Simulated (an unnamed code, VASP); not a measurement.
**Ba2Cd in VASP and in the unnamed code**

```xyz
3
Lattice="-2.1146 2.1146 7.6000 2.1146 -2.1146 7.6000 2.1146 2.1146 -7.6000" Properties=species:S:1:pos:R:3 pbc="T T T"
Ba    0.0000    0.0000    5.6240
Ba    0.0000    0.0000    9.5760
Cd    0.0000    0.0000    0.0000
```

Change from the starting cell: equal xx and yy strain of -1 %.

Alike in both runs: task single point; functional PBEsol; k mesh 14 × 14 × 14; occupations fermi-dirac, width 0.05 eV; no spin polarisation.

```csv
,VASP,unnamed code
version,VASP 6.6.1,unnamed code
potentials or method,"VASP PAW PBE potentials, release 64 (Ba_sv, Cd), cutoff 520 eV","all-electron LAPW, scalar-relativistic"
```

```csv
,VASP,unnamed code,unnamed code less VASP
pressure (GPa),-0.3,-0.5,-0.18
"traceless stress, the component that is largest in VASP (GPa)",-0.08,-0.07,+0.008
rms of the force components (eV/Å),0.020,0.004,-0.0165
```

VASP's potentials were made for PBE, not for PBEsol. Atom by atom the forces differ by 0.016 eV/Å (rms over components). The unnamed code ran all-electron here, and VASP with PAW potentials.

Spin-orbit coupling is off throughout.

Time and hardware:

|  | VASP | unnamed code |
| --- | --- | --- |
| wall time | not given | 212 s |
| run on | 1 core | 1 thread |
| processor | Intel Xeon 8259CL | Arm Neoverse V1 |
| launch command | `mpirun -np 1 vasp_std > vasp.out` | `dft run input.yaml --threads 1 --pin off --max-ram 4096MiB --backend cpu --events-out ev --progress --plain --runs-dir out` |

Each run was timed once on a shared host, so it is rough. A time includes anything else that the run computed. The unnamed code was a development build. These times show the scale of the cost.
